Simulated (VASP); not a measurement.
# GaTeO2 (P1) in VASP: single point with PBE

Aim: the single point of GaTeO2 with PBE.

Program: VASP 6.6.1. These are calculated values, not measurements. Logs are shortened: lines on timing, memory, paths and dates and some standing lists are left out, and cuts for length are marked.

## Step 1: The cell of the first run

The typed cell holds 4 atoms: a = 3.515 Å, b = 3.528 Å, c = 6.167 Å, α = 73.35°, β = 106.35°, γ = 120.05°.

## Step 2: Single point, PBE

Input file INCAR:

```
ALGO = Normal
EDIFF = 1E-6
ENCUT = 520
GGA = PE
GGA_COMPAT = False
ISIF = 2
ISMEAR = 1
LASPH = True
LCHARG = False
LREAL = False
LWAVE = False
NBANDS = 24
NELM = 120
PREC = Accurate
SIGMA = 0.15
```

Input file KPOINTS:

```
k-points
0
Gamma
  5 5 3
```

Input file POSCAR:

```
GaTeO2
1.0
    3.5149910000     -0.0052040000      0.0074120000
   -1.7620020000      3.0564570000      0.0012510000
   -1.7467200000      1.0300340000      5.8244000000
O Ga Te
2 1 1
Direct
    0.1890853662      0.7461667072      0.6851390778
    0.7591982224      0.1882051918      0.2795313471
    0.5034719685      0.4277134686      0.5036797260
    0.0113947947      0.0018761298      0.0668366175
```

Potentials or basis: VASP PAW PBE potentials, release 64 (O, Ga_d, Te).

On the command line:

```bash
$ cat potpaw_PBE.64/O/POTCAR potpaw_PBE.64/Ga_d/POTCAR potpaw_PBE.64/Te/POTCAR > POTCAR
$ mpirun -np 1 vasp_std > vasp.out
```

OUTCAR:

```text
EDIFF = 1E-6
   ENCUT = 520
   GGA = PE
   ISIF = 2
   ISMEAR = 1
   LASPH = True
   LREAL = False
   NELM = 120
   PREC = Accurate

 ion  position               nearest neighbor table
   1  0.189  0.746  0.685-   3 2.18   3 2.19
   2  0.759  0.188  0.280-   4 2.16   3 2.36   4 2.43   3 2.43   4 2.59
   3  0.503  0.428  0.504-   1 2.18   1 2.19   2 2.36   2 2.43   4 3.10   4 3.24
   4  0.011  0.002  0.067-   2 2.16   2 2.43   2 2.59   3 3.10   3 3.24

  LATTYP: Found a triclinic cell.
 ALAT       =     6.1673037998
 B/A-ratio  =     1.0019889694
 C/A-ratio  =     0.5720443628
 COS(alpha) =     0.0010984360
 COS(beta)  =     0.2864805899
 COS(gamma) =     0.8379076913

  Lattice vectors:

 A1 = (  -1.7467200000,   1.0300340000,   5.8244000000)
 A2 = (   1.7682710000,   1.0248300000,   5.8318120000)
 A3 = (  -1.7620020000,   3.0564570000,   0.0012510000)

Analysis of symmetry for initial positions (statically):
=====================================================================
 Subroutine PRICEL returns:
 Original cell was already a primitive cell.

 Routine SETGRP: Setting up the symmetry group for a
 triclinic supercell.

 Subroutine GETGRP returns: Found  1 space group operations
 (whereof  1 operations were pure point group operations)
 out of a pool of  2 trial point group operations.

The static configuration has the point symmetry C_1 .

Analysis of symmetry for dynamics (positions and initial velocities):
=====================================================================
 Subroutine PRICEL returns:
 Original cell was already a primitive cell.

 Routine SETGRP: Setting up the symmetry group for a
 triclinic supercell.

 Subroutine GETGRP returns: Found  1 space group operations
 (whereof  1 operations were pure point group operations)
 out of a pool of  2 trial point group operations.

The dynamic configuration has the point symmetry C_1 .

 Subroutine INISYM returns: Found  1 space group operations
 (whereof  1 operations are pure point group operations),
 and found     1 'primitive' translations

----------------------------------------------------------------------------------------

                                     Primitive cell

  volume of cell :      62.5422

  direct lattice vectors                    reciprocal lattice vectors
     3.514991000 -0.005204000  0.007412000     0.284619827  0.164056035  0.056343632
    -1.762002000  3.056457000  0.001251000     0.000606707  0.327549597 -0.057744570
    -1.746720000  1.030034000  5.824400000    -0.000362331 -0.000279127  0.171632206

  length of vectors
     3.515002667  3.527971373  6.167303800     0.333312816  0.332601175  0.171632815

  position of ions in fractional coordinates (direct lattice)
     0.189085366  0.746166707  0.685139078
     0.759198222  0.188205192  0.279531347
     0.503471969  0.427713469  0.503679726
     0.011394795  0.001876130  0.066836618

  ion indices of the primitive-cell ions
   primitive index   ion index
                 1           1
                 2           2
                 3           3
                 4           4

----------------------------------------------------------------------------------------

 KPOINTS: k-points

Automatic generation of k-mesh.
 Grid dimensions read from file:
 generate k-points for:    5    5    3

 Generating k-lattice:

  Cartesian coordinates                     Fractional coordinates (reciprocal lattice)
     0.056923965  0.032811207  0.011268726     0.200000000 -0.000000000  0.000000000
     0.000121341  0.065509919 -0.011548914     0.000000000  0.200000000  0.000000000
    -0.000120777 -0.000093042  0.057210735     0.000000000 -0.000000000  0.333333333

  Length of vectors
     0.066662563  0.066520235  0.057210938

  Shift w.r.t. Gamma in fractional coordinates (k-lattice)
     0.000000000  0.000000000  0.000000000

 Subroutine IBZKPT returns following result:
 ===========================================

 Found     38 irreducible k-points:

 Following reciprocal coordinates:
            Coordinates               Weight
  0.000000  0.000000  0.000000      1.000000
  0.200000  0.000000  0.000000      2.000000
  0.400000  0.000000 -0.000000      2.000000
  0.000000  0.200000  0.000000      2.000000
  0.200000  0.200000 -0.000000      2.000000
  0.400000  0.200000 -0.000000      2.000000
[... 16 lines left out ...]
 -0.200000  0.200000  0.333333      2.000000
  0.000000  0.400000  0.333333      2.000000
 [... further k-points ...]
   k-points           NKPTS =     38   k-points in BZ     NKDIM =     38   number of bands    NBANDS=     24
   number of dos      NEDOS =    301   number of ions     NIONS =      4
   total plane-waves  NPLWV =  37632
   dimension x,y,z NGX =    28 NGY =   28 NGZ =   48
   dimension x,y,z NGXF=    56 NGYF=   56 NGZF=   96
   ions per type =               2   1   1
   NGX,Y,Z   is equivalent  to a cutoff of  13.24, 13.19, 12.94 a.u.
   NGXF,Y,Z  is equivalent  to a cutoff of  26.49, 26.39, 25.88 a.u.
 SYSTEM =  unknown system
   PREC   = accura    normal or accurate (medium, high low for compatibility)
   ISTART =      0    job   : 0-new  1-cont  2-samecut
   ICHARG =      2    charge: 1-file 2-atom 10-const
   ISPIN  =      1    spin polarized calculation?
   LNONCOLLINEAR =      F non collinear calculations
   LSORBIT =      F    spin-orbit coupling
   LASPH  =      T    aspherical Exc in radial PAW
   ENCUT  =  520.0 eV  38.22 Ry    6.18 a.u.   6.54  6.56 11.47*2*pi/ulx,y,z
   NELM   =    120;   NELMIN=  2; NELMDL= -5     # of ELM steps
   EDIFF  = 0.1E-05   stopping-criterion for ELM
   LREAL  =      F    real-space projection
   EDIFFG = 0.1E-04   stopping-criterion for IOM
   NSW    =      0    number of steps for IOM
   IBRION =     -1    ionic relax: 0-MD 1-quasi-New 2-CG
   NFREE  =      0    steps in history (QN), initial steepest desc. (CG)
   ISIF   =      2    stress and relaxation
   ISYM   =      2    0-nonsym 1-usesym 2-fastsym
   POTIM  = 0.5000    time-step for ionic-motion
   TEBEG  =    0.0;   TEEND  =   0.0 temperature during run
   PSTRESS=    0.0 pullay stress
   NELECT =      31.0000    total number of electrons
   NUPDOWN=      -1.0000    fix difference up-down
   EMIN   =  10.00;   EMAX   =-10.00  energy-range for DOS
   EFERMI =   0.00;   METHOD = LEGACY
   ISMEAR =     1;   SIGMA  =   0.15  broadening in eV -4-tet -1-fermi 0-gaus
   EFERMI_NEDOS =   21; number of points for ismear=-14 and -15
   IALGO  =     38    algorithm
   IMIX   =      4    mixing-type and parameters
     AMIX     =   0.40;   BMIX     =  1.00
     AMIX_MAG =   1.60;   BMIX_MAG =  1.00
  volume/ion in A,a.u.               =      15.64       105.51
  Fermi-wavevector in a.u.,A,eV,Ry     =   1.295600  2.448330 22.838475  1.678581
  Thomas-Fermi vector in A             =   2.427110
   LORBIT       =      0    0 simple, 1 ext, 2 COOP (PROOUT), +10 PAW based schemes
   GGA     = PE    functional components
   LHFCALC =     F    Hartree Fock is set to
   AEXX    =    0.0000 exact exchange contribution
   IVDW    =     0    specifies the selected vdW correction
   LEPSILON=     F    determine dielectric tensor
   LRPA    =     F    only Hartree local field effects (RPA)
 non-spin polarized calculation
 Methfessel and Paxton  Order N= 1 SIGMA  =   0.15
  energy-cutoff  :      520.00
  volume of cell :       62.54
 maximum number of plane-waves:      1717
 NGX is ok and might be reduce to    28
   NGX = 13   NGY = 13   NGZ = 23

 number of electron      31.0000002 magnetization

 Free energy of the ion-electron system (eV)
  ---------------------------------------------------
  ext. energy  EPLUGINS =         0.00000000
  ---------------------------------------------------
  free energy    TOTEN  =       -17.05509137 eV

  energy without entropy =      -17.04923605  energy(sigma->0) =      -17.05313960

 E-fermi :   6.2770     XC(G=0): -10.6579

 val. band max:        6.2760140764   @ k =   0.4000   0.0000   0.3333
 cond. band min:       6.2778353275   @ k =  -0.0000   0.2000   0.3333
 fundamental gap:      0.0018212512
 Fermi energy:         6.2770300092

 k-point     1 :       0.0000    0.0000    0.0000
  band No.  band energies     occupation
      1     -13.7643      2.00000
      2     -11.4834      2.00000
      3      -8.7948      2.00000
      4      -8.7407      2.00000
      5      -8.7238      2.00000
      6      -8.7006      2.00000
[... 16 lines left out ...]
     23      15.3785      0.00000
     24      16.0064      0.00000

 k-point     2 :       0.2000    0.0000    0.0000
  band No.  band energies     occupation
      1     -13.5536      2.00000
      2     -11.4361      2.00000
      3      -8.7837      2.00000
      4      -8.7563      2.00000
      5      -8.7129      2.00000
      6      -8.6785      2.00000
[... 16 lines left out ...]
     23      16.2934      0.00000
     24      16.8920      0.00000

 k-point     3 :       0.4000    0.0000   -0.0000
  band No.  band energies     occupation
      1     -13.1807      2.00000
      2     -11.3454      2.00000
      3      -8.7686      2.00000
      4      -8.7632      2.00000
      5      -8.7155      2.00000
      6      -8.6347      2.00000
[... 16 lines left out ...]
     23      15.7578      0.00000
     24      18.3000      0.00000

 k-point     4 :       0.0000    0.2000    0.0000
  band No.  band energies     occupation
      1     -13.5752      2.00000
      2     -11.4357      2.00000
      3      -8.7848      2.00000
      4      -8.7554      2.00000
      5      -8.7101      2.00000
      6      -8.6789      2.00000
[... 16 lines left out ...]
     23      16.2471      0.00000
     24      16.9396      0.00000

 k-point     5 :       0.2000    0.2000   -0.0000
  band No.  band energies     occupation
      1     -13.2989      2.00000
      2     -11.3603      2.00000
      3      -8.7727      2.00000
      4      -8.7611      2.00000
      5      -8.7236      2.00000
      6      -8.6357      2.00000
[... 16 lines left out ...]
     23      16.3858      0.00000
     24      17.2414      0.00000

 k-point     6 :       0.4000    0.2000   -0.0000
  band No.  band energies     occupation
      1     -13.0654      2.00000
      2     -11.3093      2.00000
      3      -8.7636      2.00000
      4      -8.7403      2.00000
      5      -8.7150      2.00000
      6      -8.6297      2.00000
[... 16 lines left out ...]
     23      16.4911      0.00000
     24      17.1809      0.00000
[... 379 lines left out ...]
 k-point    21 :       0.4000    0.2000    0.3333
  band No.  band energies     occupation
      1     -13.0650      2.00000
      2     -11.3087      2.00000
      3      -8.7624      2.00000
      4      -8.7385      2.00000
      5      -8.7160      2.00000
      6      -8.6305      2.00000
[... 16 lines left out ...]
     23      16.3004      0.00000
     24      17.7025      0.00000

 k-point    22 :      -0.4000    0.2000    0.3333
  band No.  band energies     occupation
      1     -13.2190      2.00000
      2     -11.3666      2.00000
      3      -8.7670      2.00000
      4      -8.7316      2.00000
      5      -8.7078      2.00000
      6      -8.6673      2.00000
[... 16 lines left out ...]
     23      16.1424      0.00000
     24      17.0492      0.00000

 k-point    23 :      -0.2000    0.2000    0.3333
  band No.  band energies     occupation
      1     -13.5270      2.00000
      2     -11.4486      2.00000
      3      -8.7768      2.00000
      4      -8.7233      2.00000
      5      -8.7137      2.00000
      6      -8.6927      2.00000
[... 16 lines left out ...]
     23      16.7836      0.00000
     24      17.4241      0.00000

 k-point    24 :       0.0000    0.4000    0.3333
  band No.  band energies     occupation
      1     -13.2466      2.00000
      2     -11.3417      2.00000
      3      -8.7714      2.00000
      4      -8.7631      2.00000
      5      -8.7106      2.00000
      6      -8.6356      2.00000
[... 16 lines left out ...]
     23      15.5129      0.00000
     24      16.9681      0.00000

 [... further k-points ...]
[... 5 lines left out ...]
  --------------------------------------------------------------------------------------
  -------------------------------------------------------------------------------------
  Total       -1.5079451     -4.0475126      1.1027449     -1.1733603     -0.9049467      0.9430777
  in kB      -38.6298684   -103.6873786     28.2496279    -30.0586228    -23.1825225     24.1593451
  external PRESSURE =     -38.0225397 kB  Pullay stress =       0.0000000 kB

 VOLUME and BASIS-vectors are now :
 -----------------------------------------------------------------------------
  energy-cutoff  :      520.00
  volume of cell :       62.54
      direct lattice vectors                 reciprocal lattice vectors
     3.514991000 -0.005204000  0.007412000     0.284619827  0.164056035  0.056343632
    -1.762002000  3.056457000  0.001251000     0.000606707  0.327549597 -0.057744570
    -1.746720000  1.030034000  5.824400000    -0.000362331 -0.000279127  0.171632206

 POSITION                                       TOTAL-FORCE (eV/Angst)
 -----------------------------------------------------------------------------------
     -1.84686      2.98536      3.99286        -0.219890      0.099676     -1.209078
      1.84869      0.85922      1.63396         0.640601     -0.717680      0.925847
      0.13628      1.82347      2.93790        -0.026279      0.107236      1.734699
     -0.08000      0.07452      0.38937        -0.394433      0.510768     -1.451467
 -----------------------------------------------------------------------------------
    total drift:                                0.000257     -0.000149     -0.001397

  FREE ENERGIE OF THE ION-ELECTRON SYSTEM (eV)
  ---------------------------------------------------
  free  energy   TOTEN  =       -17.0550913707 eV

  energy  without entropy=      -17.0492360469  energy(sigma->0) =      -17.05313960
```

Run time: 91 s. Hardware: 1 thread of Intel Xeon (Emerald Rapids), shared host; peak memory 0.22 GiB.

Results:

| Item | Value |
| --- | --- |
| Free energy | -17.0551 eV |
| Pressure | -3.8 GPa |
| Largest force | 1.738 eV/Å |
| Band gap on the k mesh | zero (an odd number of electrons rules out a gap without spin polarisation) |

Forces in eV/Å, atoms in the order of the input:
```
O   -0.220  0.100 -1.209
O    0.641 -0.718  0.926
Ga  -0.026  0.107  1.735
Te  -0.394  0.511 -1.451
```

Caveat: the k points lie up to 0.42 Å⁻¹ apart, too coarse for converged energies and pressures of a metal; spin-orbit coupling is left out, which moves the levels of the heavy elements; an odd number of electrons without spin polarisation forces a metal; a magnetic or distorted state may lie lower.
